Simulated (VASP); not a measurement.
# Gd (Fm-3m) in VASP: notebook, part 2 of 2

VASP 6.6.1. The steps go on from the part before.

## (3) Single point, PBE, collinear spin, ferromagnetic start

INCAR

```
  ALGO = Normal
  EDIFF = 1E-6
  ENCUT = 520
  GGA = PE
  ISIF = 2
  ISMEAR = -1
  ISPIN = 2
  LASPH = T
  LCHARG = F
  LMAXMIX = 6
  LORBIT = 11
  LREAL = F
  LWAVE = F
  MAGMOM = 0.23
  NBANDS = 19
  NELM = 150
  NUPDOWN = 0.0
  PREC = Accurate
  SIGMA = 0.05
```

KPOINTS

```
k-points
0
Gamma
  11 11 11
```

POSCAR

```
Gd
1.0
    0.0000000000      2.5858190855      2.5858190855
    2.5858190855      0.0000000000      2.5858190855
    2.5858190855      2.5858190855      0.0000000000
Gd
1
Direct
    0.0000000000      0.0000000000      0.0000000000
```

Potentials or basis: VASP PAW PBE potentials, release 64 (Gd).

On the command line:

```bash
> cat potpaw_PBE.64/Gd/POTCAR > POTCAR
> mpirun -np 1 vasp_std > vasp.out
```

OUTCAR:

```text
EDIFF = 1E-6
   ENCUT = 520
   GGA = PE
   ISIF = 2
   ISMEAR = -1
   ISPIN = 2
   LASPH = T
   LORBIT = 11
   LREAL = F
   NELM = 150
   NUPDOWN = 0.0
   PREC = Accurate

 ion  position               nearest neighbor table
   1  0.000  0.000  0.000-

  LATTYP: Found a face centered cubic cell.
 ALAT       =     5.1716381710

  Lattice vectors:

 A1 = (   0.0000000000,   2.5858190855,   2.5858190855)
 A2 = (   2.5858190855,   0.0000000000,   2.5858190855)
 A3 = (   2.5858190855,   2.5858190855,   0.0000000000)

Analysis of symmetry for initial positions (statically):
=====================================================================
 Subroutine PRICEL returns:
 Original cell was already a primitive cell.

 Routine SETGRP: Setting up the symmetry group for a
 face centered cubic supercell.

 Subroutine GETGRP returns: Found 48 space group operations
 (whereof 48 operations were pure point group operations)
 out of a pool of 48 trial point group operations.

The static configuration has the point symmetry O_h .

Analysis of symmetry for dynamics (positions and initial velocities):
[... 712 lines left out ...]

 k-point     1 :       0.0000    0.0000    0.0000
  band No.  band energies     occupation
      1     -40.0040      1.00000
      2     -17.6858      1.00000
      3     -17.6858      1.00000
      4     -17.6858      1.00000
      5      -2.0014      1.00000
      6       1.2504      1.00000
[... 517 lines left out ...]
     18      12.9736      0.00000
     19      15.2222      0.00000

 [... further k-points ...]

------------------------ aborting loop because EDIFF is reached ----------------------------------------

  FORCE on cell =-STRESS in cart. coord.  units (eV):
  Direction    XX          YY          ZZ          XY          YZ          ZX
  --------------------------------------------------------------------------------------
  -------------------------------------------------------------------------------------
  Total       -0.0465776     -0.0465776     -0.0465776      0.0000000      0.0000000     -0.0000000
  in kB       -2.1580592     -2.1580592     -2.1580592      0.0000000      0.0000000     -0.0000000
  external PRESSURE =      -2.1580592 kB  Pullay stress =       0.0000000 kB

 VOLUME and BASIS-vectors are now :
 -----------------------------------------------------------------------------
  energy-cutoff  :      520.00
  volume of cell :       34.58
      direct lattice vectors                 reciprocal lattice vectors
     0.000000000  2.585819085  2.585819085    -0.193362329  0.193362329  0.193362329
     2.585819085  0.000000000  2.585819085     0.193362329 -0.193362329  0.193362329
     2.585819085  2.585819085  0.000000000     0.193362329  0.193362329 -0.193362329

 POSITION                                       TOTAL-FORCE (eV/Angst)
 -----------------------------------------------------------------------------------
      0.00000      0.00000      0.00000         0.000000      0.000000      0.000000
 -----------------------------------------------------------------------------------
    total drift:                               -0.000000     -0.000000     -0.000000

  FREE ENERGIE OF THE ION-ELECTRON SYSTEM (eV)
  ---------------------------------------------------
  free  energy   TOTEN  =        -6.5427105016 eV

  energy  without entropy=       -6.5042664786  energy(sigma->0) =       -6.52348849

 total charge

# of ion       s       p       d       f       tot
--------------------------------------------------
    1        2.063   5.522   0.415   7.287  15.288

 magnetization (x)

# of ion       s       p       d       f       tot
--------------------------------------------------
    1       -0.001  -0.022  -0.138   0.546   0.386
```

OSZICAR:

```text
N       E                     dE             d eps       ncg     rms          rms(c)
DAV:   1     0.968917838879E+02    0.96892E+02   -0.58888E+03  5386   0.458E+03
DAV:   2     0.874653159004E+01   -0.88145E+02   -0.80301E+02  5317   0.296E+02
[... 17 lines left out ...]
DAV:  20    -0.654269455605E+01   -0.36631E-04   -0.31280E-04  7045   0.321E-01    0.668E-02
DAV:  21    -0.654270201374E+01   -0.74577E-05   -0.34020E-05  7252   0.137E-01    0.267E-02
DAV:  22    -0.654270137585E+01    0.63789E-06   -0.70813E-05  7011   0.973E-02    0.209E-02
DAV:  23    -0.654270585235E+01   -0.44765E-05   -0.10265E-06  3846   0.170E-02    0.172E-02
DAV:  24    -0.654271001734E+01   -0.41650E-05   -0.40726E-06  3912   0.229E-02    0.523E-03
DAV:  25    -0.654271050158E+01   -0.48424E-06   -0.82495E-07  2905   0.131E-02
   1 F= -.65427105E+01 E0= -.65234885E+01  d E =-.384440E-01  mag=     0.0000
```

Wall time 86 s (1 thread of AMD EPYC 9R45 (Zen 5), shared host); peak memory 0.19 GiB.

Results:

```yaml
Free_energy: -6.5427 eV
Pressure: -0.2 GPa
Net_moment: 0.00 μB per cell
Site_moments: Gd +0.39 μB
Valence_electrons_inside_the_program's_atomic_spheres: Gd 15.29
```

Caveat: spin-orbit coupling is left out, which moves the levels of the heavy elements; the total moment is fixed, so each spin has its own Fermi level; semilocal functionals describe open f shells poorly, which spoils levels, moments and volumes.

## (4) Single point, PBE, collinear spin, ferromagnetic start

INCAR

```
  PREC = Accurate
  ENCUT = 520
  EDIFF = 1E-6
  ISMEAR = -1
  SIGMA = 0.05
  LREAL = F
  LASPH = T
  NELM = 150
  ALGO = Normal
  ISIF = 2
  LWAVE = F
  LCHARG = T
  ISPIN = 2
  MAGMOM = 3.01
  LORBIT = 11
  NUPDOWN = 3.01
  LMAXMIX = 6
  GGA = PE
  LELF = T
  LVHAR = T
  NBANDS = 19
```

KPOINTS

```
regular mesh
0
Gamma
  11 11 11
```

POSCAR is that of step 3.

Potentials or basis: VASP PAW PBE potentials, release 64 (Gd).

On the command line:

```bash
> cat potpaw_PBE.64/Gd/POTCAR > POTCAR
> mpirun -np 1 vasp_std > vasp.out
```

OUTCAR:

```text
PREC = Accurate
   ENCUT = 520
   EDIFF = 1E-6
   ISMEAR = -1
   LREAL = F
   LASPH = T
   NELM = 150
   ISIF = 2
   ISPIN = 2
   LORBIT = 11
   NUPDOWN = 3.01
   GGA = PE

 ion  position               nearest neighbor table
   1  0.000  0.000  0.000-

  LATTYP: Found a face centered cubic cell.
 ALAT       =     5.1716381710

  Lattice vectors:

 A1 = (   0.0000000000,   2.5858190855,   2.5858190855)
 A2 = (   2.5858190855,   0.0000000000,   2.5858190855)
 A3 = (   2.5858190855,   2.5858190855,   0.0000000000)

Analysis of symmetry for initial positions (statically):
=====================================================================
 Subroutine PRICEL returns:
 Original cell was already a primitive cell.

 Routine SETGRP: Setting up the symmetry group for a
 face centered cubic supercell.

 Subroutine GETGRP returns: Found 48 space group operations
 (whereof 48 operations were pure point group operations)
 out of a pool of 48 trial point group operations.

The static configuration has the point symmetry O_h .

Analysis of symmetry for dynamics (positions and initial velocities):
[... 704 lines left out ...]
     18      13.9188      0.00000
     19      16.5245      0.00000

 [... further k-points ...]

 spin component 2

 k-point     1 :       0.0000    0.0000    0.0000
  band No.  band energies     occupation
      1     -38.9584      1.00000
      2     -16.9849      1.00000
      3     -16.9849      1.00000
      4     -16.9849      1.00000
      5      -2.4759      1.00000
      6       2.6796      1.00000
[... 517 lines left out ...]
     18      12.6711      0.00000
     19      14.6952      0.00000

 [... further k-points ...]

------------------------ aborting loop because EDIFF is reached ----------------------------------------

  FORCE on cell =-STRESS in cart. coord.  units (eV):
  Direction    XX          YY          ZZ          XY          YZ          ZX
  --------------------------------------------------------------------------------------
  -------------------------------------------------------------------------------------
  Total        0.9848264      0.9848264      0.9848264      0.0000000     -0.0000000      0.0000000
  in kB       45.6295142     45.6295142     45.6295142      0.0000000     -0.0000000      0.0000000
  external PRESSURE =      45.6295142 kB  Pullay stress =       0.0000000 kB

 VOLUME and BASIS-vectors are now :
 -----------------------------------------------------------------------------
  energy-cutoff  :      520.00
  volume of cell :       34.58
      direct lattice vectors                 reciprocal lattice vectors
     0.000000000  2.585819085  2.585819085    -0.193362329  0.193362329  0.193362329
     2.585819085  0.000000000  2.585819085     0.193362329 -0.193362329  0.193362329
     2.585819085  2.585819085  0.000000000     0.193362329  0.193362329 -0.193362329

 POSITION                                       TOTAL-FORCE (eV/Angst)
 -----------------------------------------------------------------------------------
      0.00000      0.00000      0.00000         0.000000      0.000000      0.000000
 -----------------------------------------------------------------------------------
    total drift:                               -0.000000     -0.000000     -0.000000

  FREE ENERGIE OF THE ION-ELECTRON SYSTEM (eV)
  ---------------------------------------------------
  free  energy   TOTEN  =        -8.0897066121 eV

  energy  without entropy=       -8.0501591396  energy(sigma->0) =       -8.06993288

 total charge

# of ion       s       p       d       f       tot
--------------------------------------------------
    1        2.031   5.561   0.457   7.275  15.325

 magnetization (x)

# of ion       s       p       d       f       tot
--------------------------------------------------
    1       -0.039  -0.125  -0.438   5.075   4.473
```

OSZICAR:

```text
N       E                     dE             d eps       ncg     rms          rms(c)
DAV:   1     0.972678700929E+02    0.97268E+02   -0.60939E+03  5386   0.463E+03
DAV:   2     0.815420984821E+01   -0.89114E+02   -0.80937E+02  5336   0.314E+02
DAV:   3    -0.390669552750E+01   -0.12061E+02   -0.11489E+02  6465   0.916E+01
[... 12 lines left out ...]
DAV:  16    -0.808977039941E+01   -0.84100E-04   -0.22446E-04  6911   0.304E-01    0.219E-01
DAV:  17    -0.808970093336E+01    0.69466E-04   -0.33949E-04  6833   0.307E-01    0.596E-02
DAV:  18    -0.808970300176E+01   -0.20684E-05   -0.19359E-05  7099   0.500E-02    0.540E-02
DAV:  19    -0.808970153899E+01    0.14628E-05   -0.11587E-05  5435   0.697E-02    0.293E-02
DAV:  20    -0.808970595973E+01   -0.44207E-05   -0.51222E-06  3965   0.463E-02    0.140E-02
DAV:  21    -0.808970661206E+01   -0.65233E-06   -0.99756E-07  3819   0.299E-02
   1 F= -.80897066E+01 E0= -.80699329E+01  d E =-.395475E-01  mag=     3.0100
```

Run time: 74 s. Hardware: 1 thread of AMD EPYC 9R45 (Zen 5), shared host; peak memory 0.19 GiB.

Results:

```
Free energy                                           : -8.0897 eV
Pressure                                              : 4.6 GPa
Net moment                                            : 3.01 μB per cell
Site moments                                          : Gd +4.47 μB
Valence electrons inside the program's atomic spheres : Gd 15.32
```

Caveat: the cell stands under pressure; spin-orbit coupling is left out, which moves the levels of the heavy elements; the total moment is fixed, so each spin has its own Fermi level and the state may be an excited one; semilocal functionals describe open f shells poorly, which spoils levels, moments and volumes.

## (5) Single point, PBE, collinear spin, ferromagnetic start

INCAR

```
PREC = Accurate
ENCUT = 520
EDIFF = 1E-7
ISMEAR = -1
SIGMA = 0.05
LREAL = F
LASPH = T
NELM = 150
ALGO = Normal
ISIF = 2
LWAVE = F
LCHARG = T
ISPIN = 2
MAGMOM = 4.51
LORBIT = 11
NUPDOWN = 4.51
LMAXMIX = 6
GGA = PE
LELF = T
LVHAR = T
NBANDS = 19
```

KPOINTS is that of step 4.

POSCAR is that of step 4.

On the command line:

```bash
> cat potpaw_PBE.64/Gd/POTCAR > POTCAR
> mpirun -np 1 vasp_std > vasp.out
```

Wall time 93 s (1 thread of AMD EPYC 9R45 (Zen 5), shared host); peak memory 0.19 GiB.

It converged, with:

| Quantity | Value |
| --- | --- |
| Free energy | -10.4180 eV |
| Pressure | 3.8 GPa |
| Net moment | 4.51 μB per cell |
| Site moments | Gd +5.95 μB |
| Valence electrons inside the program's atomic spheres | Gd 15.28 |

Caveat: the cell stands under pressure; spin-orbit coupling is left out, which moves the levels of the heavy elements; the total moment is fixed, so each spin has its own Fermi level and the state may be an excited one; semilocal functionals describe open f shells poorly, which spoils levels, moments and volumes. The state reached can hang on the start; a lower one may exist.

## (6) Single point, PBE, collinear spin, ferromagnetic start

INCAR

```
SYSTEM = Gd
ALGO = Normal
EDIFF = 1E-7
ENCUT = 520
GGA = PE
ISIF = 2
ISMEAR = -1
ISPIN = 2
LASPH = .True.
LCHARG = .False.
LMAXMIX = 6
LORBIT = 11
LREAL = .False.
LWAVE = .False.
MAGMOM = 6.01
NBANDS = 19
NELM = 150
NUPDOWN = 6.01
PREC = Accurate
SIGMA = 0.05
```

KPOINTS

```
k-points
0
Gamma
  11 11 11
  0 0 0
```

POSCAR is that of step 5.

Potentials or basis: VASP PAW PBE potentials, release 64 (Gd).

On the command line:

```bash
> cat potpaw_PBE.64/Gd/POTCAR > POTCAR
> mpirun -np 1 vasp_std > vasp.out
```

OUTCAR:

```text
SYSTEM = Gd
   EDIFF = 1E-7
   ENCUT = 520
   GGA = PE
   ISIF = 2
   ISMEAR = -1
   ISPIN = 2
   LASPH = .True.
   LORBIT = 11
   LREAL = .False.
   NELM = 150
   NUPDOWN = 6.01
   PREC = Accurate

 ion  position               nearest neighbor table
   1  0.000  0.000  0.000-

  LATTYP: Found a face centered cubic cell.
 ALAT       =     5.1716381710

  Lattice vectors:

 A1 = (   0.0000000000,   2.5858190855,   2.5858190855)
 A2 = (   2.5858190855,   0.0000000000,   2.5858190855)
 A3 = (   2.5858190855,   2.5858190855,   0.0000000000)

Analysis of symmetry for initial positions (statically):
=====================================================================
 Subroutine PRICEL returns:
 Original cell was already a primitive cell.

 Routine SETGRP: Setting up the symmetry group for a
 face centered cubic supercell.

 Subroutine GETGRP returns: Found 48 space group operations
 (whereof 48 operations were pure point group operations)
 out of a pool of 48 trial point group operations.

The static configuration has the point symmetry O_h .

Analysis of symmetry for dynamics (positions and initial velocities):
=====================================================================
 Subroutine PRICEL returns:
 Original cell was already a primitive cell.

 Routine SETGRP: Setting up the symmetry group for a
 face centered cubic supercell.

 Subroutine GETGRP returns: Found 48 space group operations
 (whereof 48 operations were pure point group operations)
 out of a pool of 48 trial point group operations.

The dynamic configuration has the point symmetry O_h .

Analysis of structural, dynamic, and magnetic symmetry:
=====================================================================
 Subroutine PRICEL returns:
 Original cell was already a primitive cell.

 Routine SETGRP: Setting up the symmetry group for a
 face centered cubic supercell.

 Subroutine GETGRP returns: Found 48 space group operations
 (whereof 48 operations were pure point group operations)
 out of a pool of 48 trial point group operations.

The overall configuration has the point symmetry O_h .

[... 130 lines left out ...]
 maximum number of plane-waves:       950
   NGX = 13   NGY = 13   NGZ = 13

 number of electron      18.0000002 magnetization       6.0100003

 Free energy of the ion-electron system (eV)
  ---------------------------------------------------
  ext. energy  EPLUGINS =         0.00000000
  ---------------------------------------------------
  free energy    TOTEN  =       -11.39965315 eV

  energy without entropy =      -11.38146064  energy(sigma->0) =      -11.39055690

 E-fermi :   3.1052     XC(G=0):  -9.7672

 val. band max:        3.0731290196   @ k =  -0.3636   0.3636   0.1818
 cond. band min:       2.3501082947   @ k =  -0.3636   0.3636   0.1818
 fundamental gap:     -0.7230207250
 Fermi energy:         2.3294623914

 spin component 1

 k-point     1 :       0.0000    0.0000    0.0000
  band No.  band energies     occupation
      1     -42.1218      1.00000
      2     -19.2250      1.00000
      3     -19.2250      1.00000
      4     -19.2250      1.00000
      5      -1.6042      1.00000
      6      -1.4325      1.00000
[... 517 lines left out ...]
     18      12.9843      0.00000
     19      15.6242      0.00000

 [... further k-points ...]

 spin component 2

 k-point     1 :       0.0000    0.0000    0.0000
  band No.  band energies     occupation
      1     -39.2261      1.00000
      2     -17.2289      1.00000
      3     -17.2289      1.00000
      4     -17.2289      1.00000
      5      -1.9917      1.00000
      6       3.3257      0.01199
[... 517 lines left out ...]
     18      13.0540      0.00000
     19      15.1905      0.00000

 [... further k-points ...]

------------------------ aborting loop because EDIFF is reached ----------------------------------------

  FORCE on cell =-STRESS in cart. coord.  units (eV):
  Direction    XX          YY          ZZ          XY          YZ          ZX
  --------------------------------------------------------------------------------------
  -------------------------------------------------------------------------------------
  Total       -0.0679129     -0.0679129     -0.0679129      0.0000000      0.0000000      0.0000000
  in kB       -3.1465773     -3.1465773     -3.1465773      0.0000000      0.0000000      0.0000000
  external PRESSURE =      -3.1465773 kB  Pullay stress =       0.0000000 kB

 VOLUME and BASIS-vectors are now :
 -----------------------------------------------------------------------------
  energy-cutoff  :      520.00
  volume of cell :       34.58
      direct lattice vectors                 reciprocal lattice vectors
     0.000000000  2.585819085  2.585819085    -0.193362329  0.193362329  0.193362329
     2.585819085  0.000000000  2.585819085     0.193362329 -0.193362329  0.193362329
     2.585819085  2.585819085  0.000000000     0.193362329  0.193362329 -0.193362329

 POSITION                                       TOTAL-FORCE (eV/Angst)
 -----------------------------------------------------------------------------------
      0.00000      0.00000      0.00000        -0.000000     -0.000000     -0.000000
 -----------------------------------------------------------------------------------
    total drift:                               -0.000000     -0.000000      0.000000

  FREE ENERGIE OF THE ION-ELECTRON SYSTEM (eV)
  ---------------------------------------------------
  free  energy   TOTEN  =       -11.3996531549 eV

  energy  without entropy=      -11.3814606386  energy(sigma->0) =      -11.39055690

 total charge

# of ion       s       p       d       f       tot
--------------------------------------------------
    1        2.071   5.566   0.495   7.089  15.222

 magnetization (x)

# of ion       s       p       d       f       tot
--------------------------------------------------
    1       -0.001  -0.106  -0.176   6.697   6.413
```

stdout:

```text
POSCAR found type information on POSCAR Gd
 POSCAR found :  1 types and       1 ions
 scaLAPACK will be used
 LDA part: xc-table for (Slater+PW92), standard interpolation
 POSCAR, INCAR and KPOINTS ok, starting setup
 FFT: planning ... GRIDC
 FFT: planning ... GRID_SOFT
 FFT: planning ... GRID
 WAVECAR not read
 entering main loop
```

Wall time 81 s (1 thread of AMD EPYC 9R45 (Zen 5), shared host); peak memory 0.19 GiB.

Results:

| Item | Value |
| --- | --- |
| Free energy | -11.3997 eV |
| Pressure | -0.3 GPa |
| Net moment | 6.01 μB per cell |
| Site moments | Gd +6.41 μB |
| Valence electrons inside the program's atomic spheres | Gd 15.22 |

Caveat: spin-orbit coupling is left out, which moves the levels of the heavy elements; the total moment is fixed, so each spin has its own Fermi level and the state may be an excited one; semilocal functionals describe open f shells poorly, which spoils levels, moments and volumes. The state reached can hang on the start; a lower one may exist.

## (7) Overview

| fixed moment (μB) | pressure (GPa) | moment (μB) |
| --- | --- | --- |
| - | -1.2 | 7.53 |
| 0.0 | -0.2 | 0.00 |
| 3.01 | 4.6 | 3.01 |
| 4.51 | 3.8 | 4.51 |
| 6.01 | -0.3 | 6.01 |

Alike in all rows: task single point; level PBE; potentials or basis VASP PAW PBE potentials, release 64 (Gd); spin collinear, ferromagnetic start; cell as given; k mesh 11 × 11 × 11; cutoff (eV) 520; smearing fermi-dirac 0.05 eV.

Caveats: spin-orbit coupling is left out, which moves the levels of the heavy elements; semilocal functionals describe open f shells poorly, which spoils levels, moments and volumes; the total moment is fixed, so each spin has its own Fermi level and the state may be an excited one (at least some runs); the cell stands under pressure (at least some runs); the total moment is fixed, so each spin has its own Fermi level (at least some runs).

Absolute energies hang on the potentials; compare differences alone.
